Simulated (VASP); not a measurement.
# Zn (P6_3/mmc) in VASP: further runs

The runs below take Zn through single point, with PBE.

All numbers are computed with VASP 6.6.1; they aren't measurements. Logs are shortened: lines on timing, memory, paths and dates and some standing lists are left out, and cuts for length are marked.

## 1. The cell of the first run

The structure is hexagonal, space group P6_3/mmc (No. 194). The conventional cell has a = 5.389 Å, b = 5.389 Å, c = 4.170 Å, α = 90.00°, β = 90.00°, γ = 120.00°. Within 3.4 Å of Zn (site symmetry mm2) lie 8 Zn at 2.58 to 2.81 Å.

## 2. Single point, PBE (atoms taken out, then relaxed in part)

Contents of INCAR:

```
  PREC = Accurate
  ENCUT = 520
  EDIFF = 1E-6
  ISMEAR = 0
  SIGMA = 0.1
  LREAL = F
  LASPH = T
  NELM = 60
  ALGO = Normal
  ISIF = 2
  LWAVE = F
  LCHARG = F
  GGA = PE
  NBANDS = 45
```

Contents of KPOINTS:

```
regular mesh
0
Gamma
  6 6 4
```

Contents of POSCAR:

```
Zn
1.0
    5.3886724160      0.0000000000      0.0000000000
   -2.6943362080      4.6667272049      0.0000000000
    0.0000000000      0.0000000000      4.1704534998
Zn
6
Direct
    0.6519848304      0.8259924152      0.2500000000
    0.1740075848      0.3480151696      0.2500000000
    0.8259924152      0.1740075848      0.7500000000
    0.3480151696      0.1740075848      0.7500000000
    0.8259924152      0.6519848304      0.7500000000
    0.1740075848      0.8259924152      0.2500000000
```

Potentials or basis: VASP PAW PBE potentials, release 64 (Zn).

Started as:

```bash
$ cat potpaw_PBE.64/Zn/POTCAR > POTCAR
$ mpirun -np 1 vasp_std > vasp.out
```

OUTCAR:

```text
PREC = Accurate
   ENCUT = 520
   EDIFF = 1E-6
   ISMEAR = 0
   LREAL = F
   LASPH = T
   NELM = 60
   ISIF = 2
   GGA = PE

 ion  position               nearest neighbor table
   1  0.652  0.826  0.250-   2 2.58   6 2.58   3 2.64   3 2.64   5 2.64   5 2.64   2 2.81   6 2.81

   2  0.174  0.348  0.250-   1 2.58   6 2.58   4 2.64   3 2.64   3 2.64   4 2.64   6 2.81   1 2.81

   3  0.826  0.174  0.750-   5 2.58   4 2.58   1 2.64   1 2.64   2 2.64   2 2.64   5 2.81   4 2.81

   4  0.348  0.174  0.750-   5 2.58   3 2.58   6 2.64   6 2.64   2 2.64   2 2.64   5 2.81   3 2.81

   5  0.826  0.652  0.750-   3 2.58   4 2.58   1 2.64   6 2.64   1 2.64   6 2.64   4 2.81   3 2.81

   6  0.174  0.826  0.250-   2 2.58   1 2.58   4 2.64   4 2.64   5 2.64   5 2.64   2 2.81   1 2.81

  LATTYP: Found a hexagonal cell.
 ALAT       =     5.3886724160
 C/A-ratio  =     0.7739296765

  Lattice vectors:

 A1 = (   5.3886724160,   0.0000000000,   0.0000000000)
 A2 = (  -2.6943362080,   4.6667272049,   0.0000000000)
 A3 = (   0.0000000000,   0.0000000000,   4.1704534998)

Analysis of symmetry for initial positions (statically):
=====================================================================
 Subroutine PRICEL returns:
 Original cell was already a primitive cell.

 Routine SETGRP: Setting up the symmetry group for a
 hexagonal supercell.

 Subroutine GETGRP returns: Found 24 space group operations
 (whereof 12 operations were pure point group operations)
 out of a pool of 24 trial point group operations.

The static configuration has the point symmetry D_3d.
 The point group associated with its full space group is D_6h.

Analysis of symmetry for dynamics (positions and initial velocities):
=====================================================================
 Subroutine PRICEL returns:
 Original cell was already a primitive cell.

 Routine SETGRP: Setting up the symmetry group for a
 hexagonal supercell.

 Subroutine GETGRP returns: Found 24 space group operations
 (whereof 12 operations were pure point group operations)
 out of a pool of 24 trial point group operations.

The dynamic configuration has the point symmetry D_3d.
 The point group associated with its full space group is D_6h.

 Subroutine INISYM returns: Found 24 space group operations
 (whereof 12 operations are pure point group operations),
 and found     1 'primitive' translations

----------------------------------------------------------------------------------------

                                     Primitive cell

  volume of cell :     104.8763

  direct lattice vectors                    reciprocal lattice vectors
     5.388672416  0.000000000  0.000000000     0.185574465  0.107141467  0.000000000
    -2.694336208  4.666727205  0.000000000     0.000000000  0.214282935  0.000000000
     0.000000000  0.000000000  4.170453500     0.000000000  0.000000000  0.239782076

  length of vectors
     5.388672416  5.388672416  4.170453500     0.214282935  0.214282935  0.239782076

  position of ions in fractional coordinates (direct lattice)
     0.651984830  0.825992415  0.250000000
     0.174007585  0.348015170  0.250000000
     0.825992415  0.174007585  0.750000000
     0.348015170  0.174007585  0.750000000
     0.825992415  0.651984830  0.750000000
     0.174007585  0.825992415  0.250000000

  ion indices of the primitive-cell ions
   primitive index   ion index
                 1           1
                 2           2
                 3           3
                 4           4
                 5           5
                 6           6

----------------------------------------------------------------------------------------

 KPOINTS: regular mesh

Automatic generation of k-mesh.
 Grid dimensions read from file:
 generate k-points for:    6    6    4

 Generating k-lattice:

  Cartesian coordinates                     Fractional coordinates (reciprocal lattice)
     0.030929077  0.017856911  0.000000000     0.166666667  0.000000000  0.000000000
     0.000000000  0.035713822  0.000000000     0.000000000  0.166666667  0.000000000
     0.000000000  0.000000000  0.059945519     0.000000000  0.000000000  0.250000000

  Length of vectors
     0.035713822  0.035713822  0.059945519

  Shift w.r.t. Gamma in fractional coordinates (k-lattice)
     0.000000000  0.000000000  0.000000000

 Subroutine IBZKPT returns following result:
 ===========================================

 Found     21 irreducible k-points:

 Following reciprocal coordinates:
            Coordinates               Weight
  0.000000  0.000000  0.000000      1.000000
  0.166667  0.000000  0.000000      6.000000
  0.333333  0.000000  0.000000      6.000000
  0.500000  0.000000  0.000000      3.000000
  0.166667  0.166667  0.000000      6.000000
  0.333333  0.166667  0.000000     12.000000
[... 13 lines left out ...]
  0.333333  0.166667  0.500000     12.000000
  0.333333  0.333333  0.500000      2.000000
   k-points           NKPTS =     21   k-points in BZ     NKDIM =     21   number of bands    NBANDS=     45
   number of dos      NEDOS =    301   number of ions     NIONS =      6
   total plane-waves  NPLWV =  51200
   dimension x,y,z NGX =    40 NGY =   40 NGZ =   32
   dimension x,y,z NGXF=    80 NGYF=   80 NGZF=   64
   ions per type =               6
   NGX,Y,Z   is equivalent  to a cutoff of  12.34, 12.34, 12.76 a.u.
   NGXF,Y,Z  is equivalent  to a cutoff of  24.68, 24.68, 25.51 a.u.
 SYSTEM =  unknown system
   PREC   = accura    normal or accurate (medium, high low for compatibility)
   ISTART =      0    job   : 0-new  1-cont  2-samecut
   ICHARG =      2    charge: 1-file 2-atom 10-const
   ISPIN  =      1    spin polarized calculation?
   LNONCOLLINEAR =      F non collinear calculations
   LSORBIT =      F    spin-orbit coupling
   LASPH  =      T    aspherical Exc in radial PAW
   ENCUT  =  520.0 eV  38.22 Ry    6.18 a.u.  10.02 10.02  7.75*2*pi/ulx,y,z
   NELM   =     60;   NELMIN=  2; NELMDL= -5     # of ELM steps
   EDIFF  = 0.1E-05   stopping-criterion for ELM
   LREAL  =      F    real-space projection
   EDIFFG = 0.1E-04   stopping-criterion for IOM
   NSW    =      0    number of steps for IOM
   IBRION =     -1    ionic relax: 0-MD 1-quasi-New 2-CG
   NFREE  =      0    steps in history (QN), initial steepest desc. (CG)
   ISIF   =      2    stress and relaxation
   ISYM   =      2    0-nonsym 1-usesym 2-fastsym
   POTIM  = 0.5000    time-step for ionic-motion
   TEBEG  =    0.0;   TEEND  =   0.0 temperature during run
   PSTRESS=    0.0 pullay stress
   NELECT =      72.0000    total number of electrons
   NUPDOWN=      -1.0000    fix difference up-down
   EMIN   =  10.00;   EMAX   =-10.00  energy-range for DOS
   EFERMI =   0.00;   METHOD = LEGACY
   ISMEAR =     0;   SIGMA  =   0.10  broadening in eV -4-tet -1-fermi 0-gaus
   EFERMI_NEDOS =   21; number of points for ismear=-14 and -15
   IALGO  =     38    algorithm
   IMIX   =      4    mixing-type and parameters
     AMIX     =   0.40;   BMIX     =  1.00
     AMIX_MAG =   1.60;   BMIX_MAG =  1.00
  volume/ion in A,a.u.               =      17.48       117.96
  Fermi-wavevector in a.u.,A,eV,Ry     =   1.444197  2.729137 28.377747  2.085706
  Thomas-Fermi vector in A             =   2.562519
   LORBIT       =      0    0 simple, 1 ext, 2 COOP (PROOUT), +10 PAW based schemes
   GGA     = PE    functional components
   LHFCALC =     F    Hartree Fock is set to
   AEXX    =    0.0000 exact exchange contribution
   IVDW    =     0    specifies the selected vdW correction
   LEPSILON=     F    determine dielectric tensor
   LRPA    =     F    only Hartree local field effects (RPA)
 non-spin polarized calculation
 Gauss-broadening in eV      SIGMA  =   0.10
  energy-cutoff  :      520.00
  volume of cell :      104.88
 maximum number of plane-waves:      2868
   NGX = 21   NGY = 21   NGZ = 15

 number of electron      72.0000014 magnetization

 Free energy of the ion-electron system (eV)
  ---------------------------------------------------
  ext. energy  EPLUGINS =         0.00000000
  ---------------------------------------------------
  free energy    TOTEN  =        -5.87669966 eV

  energy without entropy =       -5.86007231  energy(sigma->0) =       -5.86838598

 E-fermi :   1.8589     XC(G=0): -10.7137

 val. band max:        1.8542286322   @ k =   0.1667   0.0000   0.2500
 cond. band min:       1.8704801657   @ k =   0.1667   0.1667   0.0000
 fundamental gap:      0.0162515335
 Fermi energy:         1.8588915516

 k-point     1 :       0.0000    0.0000    0.0000
  band No.  band energies     occupation
      1      -7.4716      2.00000
      2      -6.0997      2.00000
      3      -6.0807      2.00000
      4      -6.0581      2.00000
      5      -6.0007      2.00000
      6      -6.0007      2.00000
[... 37 lines left out ...]
     44       9.4071      0.00000
     45       9.8928      0.00000

 k-point     2 :       0.1667    0.0000    0.0000
  band No.  band energies     occupation
      1      -7.2885      2.00000
      2      -6.0575      2.00000
      3      -6.0464      2.00000
      4      -6.0195      2.00000
      5      -5.9778      2.00000
      6      -5.9526      2.00000
[... 37 lines left out ...]
     44       8.7612      0.00000
     45       9.1787      0.00000

 k-point     3 :       0.3333    0.0000    0.0000
  band No.  band energies     occupation
      1      -6.7926      2.00000
      2      -6.0074      2.00000
      3      -5.9631      2.00000
      4      -5.9407      2.00000
      5      -5.8925      2.00000
      6      -5.8307      2.00000
[... 853 lines left out ...]
     44       8.5781      0.00000
     45      10.5311      0.00000

 k-point    21 :       0.3333    0.3333    0.5000
  band No.  band energies     occupation
      1      -5.8866      2.00000
      2      -5.8866      2.00000
      3      -5.8519      2.00000
      4      -5.8519      2.00000
      5      -5.7985      2.00000
      6      -5.7985      2.00000
[... 37 lines left out ...]
     44      10.9846      0.00000
     45      11.2399      0.00000

------------------------ aborting loop because EDIFF is reached ----------------------------------------

  FORCE on cell =-STRESS in cart. coord.  units (eV):
  Direction    XX          YY          ZZ          XY          YZ          ZX
  --------------------------------------------------------------------------------------
  -------------------------------------------------------------------------------------
  Total        0.2700683      0.2700683      0.0698033      0.0000000      0.0000000     -0.0000000
  in kB        4.1257860      4.1257860      1.0663726      0.0000000      0.0000000     -0.0000000
  external PRESSURE =       3.1059815 kB  Pullay stress =       0.0000000 kB

 VOLUME and BASIS-vectors are now :
 -----------------------------------------------------------------------------
  energy-cutoff  :      520.00
  volume of cell :      104.88
      direct lattice vectors                 reciprocal lattice vectors
     5.388672416  0.000000000  0.000000000     0.185574465  0.107141467  0.000000000
    -2.694336208  4.666727205  0.000000000     0.000000000  0.214282935  0.000000000
     0.000000000  0.000000000  4.170453500     0.000000000  0.000000000  0.239782076

 POSITION                                       TOTAL-FORCE (eV/Angst)
 -----------------------------------------------------------------------------------
      1.28783      3.85468      1.04261         0.002890      0.001668     -0.000000
      0.00000      1.62409      1.04261        -0.000000     -0.003337     -0.000000
      3.98217      0.81205      3.12784         0.002890     -0.001668      0.000000
      1.40650      0.81205      3.12784        -0.002890     -0.001668     -0.000000
      2.69434      3.04264      3.12784         0.000000      0.003337      0.000000
     -1.28783      3.85468      1.04261        -0.002890      0.001668     -0.000000
 -----------------------------------------------------------------------------------
    total drift:                               -0.000000      0.000000     -0.000000

  FREE ENERGIE OF THE ION-ELECTRON SYSTEM (eV)
  ---------------------------------------------------
  free  energy   TOTEN  =        -5.8766996566 eV

  energy  without entropy=       -5.8600723083  energy(sigma->0) =       -5.86838598
```

It used 120 s of CPU time on 1 thread of Intel Xeon 8259CL, on a shared host.

Results:

| Quantity | Value |
| --- | --- |
| Free energy | -5.8767 eV |
| Pressure | 0.3 GPa |
| Largest force | 0.003 eV/Å |
| Band gap on the k mesh | zero (bands 36 and 37 overlap by 3.22 eV) |

Forces on the atoms (eV/Å):
```
Zn   0.003  0.002  0.000
Zn   0.000 -0.003  0.000
Zn   0.003 -0.002  0.000
Zn  -0.003 -0.002  0.000
Zn   0.000  0.003  0.000
Zn  -0.003  0.002  0.000
```

Stress tensor (GPa, compression positive):
```
0.41 0.00 0.00
0.00 0.41 0.00
0.00 0.00 0.11
```

Levels at points of the mesh, in eV from the Fermi level:
```
           k point  band 32  band 33  band 34  band 35  band 36  band 37  band 38  band 39  band 40  band 41
(0.00, 0.00, 0.00)    -2.25    -1.87    -1.87    -1.55    -1.55    -1.36    -0.73     2.25     5.35     5.35
(0.50, 0.00, 0.00)    -6.60    -3.47    -3.35     0.97     1.85     2.02     2.61     3.08     3.32     3.68
(0.00, 0.00, 0.50)    -6.48    -0.79    -0.79    -0.18    -0.18    -0.18    -0.18     1.06     1.06     1.06
(0.50, 0.00, 0.50)    -5.11    -4.54    -4.54    -1.34    -1.34    -0.76    -0.76     5.32     5.32     6.30
```

Caveat: the k points lie up to 0.38 Å⁻¹ apart, too coarse for converged energies and pressures of a metal; the cell differs from its parent crystal (atoms taken out, then relaxed in part).

## 3. Single point, PBE (atoms taken out, then relaxed in part)

Contents of INCAR:

```
SYSTEM = Zn
PREC = Accurate ; ENCUT = 520
EDIFF = 1E-6 ; ISMEAR = 0
SIGMA = 0.1 ; LREAL = .False.
LASPH = .True. ; NELM = 80
ALGO = Fast ; ISIF = 2
LWAVE = .False. ; LCHARG = .False.
GGA = PE ; NBANDS = 45
```

Contents of KPOINTS:

```
regular mesh
0
Gamma
  6 6 8
  0 0 0
```

Contents of POSCAR:

```
Zn
1.0
    5.3444253753      0.0000000000      0.0000000000
   -2.6722126877      4.6284081437      0.0000000000
    0.0000000000      0.0000000000      4.2715401696
Zn
6
Direct
    0.6557418248      0.8278709124      0.2500000000
    0.1721290876      0.3442581752      0.2500000000
    0.8278709124      0.1721290876      0.7500000000
    0.3442581752      0.1721290876      0.7500000000
    0.8278709124      0.6557418248      0.7500000000
    0.1721290876      0.8278709124      0.2500000000
```

Potentials or basis: VASP PAW PBE potentials, release 64 (Zn).

Started as:

```bash
$ cat potpaw_PBE.64/Zn/POTCAR > POTCAR
$ mpirun -np 1 vasp_std > vasp.out
```

It took 5.7 min on 1 thread of Intel Xeon 8259CL, shared host; peak memory 0.28 GiB.

The run converged. Its results:

```yaml
Free_energy: -5.8783 eV
Pressure: 0.2 GPa
Largest_force: 0.004 eV/Å
Band_gap_on_the_k_mesh: zero (bands 36 and 37 overlap by 2.91 eV)
```

Forces on the atoms (eV/Å):
```
Zn  -0.003 -0.002  0.000
Zn   0.000  0.004  0.000
Zn  -0.003  0.002  0.000
Zn   0.003  0.002  0.000
Zn   0.000 -0.004  0.000
Zn   0.003 -0.002  0.000
```

Stress tensor (GPa, compression positive):
```
0.16 0.00 0.00
0.00 0.16 0.00
0.00 0.00 0.26
```

Levels at points of the mesh, in eV from the Fermi level:
```csv
k point,band 32,band 33,band 34,band 35,band 36,band 37,band 38,band 39,band 40,band 41
"(0.00, 0.00, 0.00)",-2.23,-1.73,-1.73,-1.39,-1.38,-1.38,-1.04,1.83,5.15,5.15
"(0.50, 0.00, 0.00)",-6.61,-3.40,-3.23,0.65,1.52,1.79,2.33,2.93,3.59,3.88
"(0.00, 0.00, 0.50)",-6.55,-0.83,-0.83,-0.14,-0.14,-0.14,-0.14,1.11,1.11,1.11
"(0.50, 0.00, 0.50)",-5.22,-4.57,-4.57,-1.32,-1.32,-0.75,-0.75,5.42,5.42,6.44
```

Caveat: the cell differs from its parent crystal (atoms taken out, then relaxed in part).
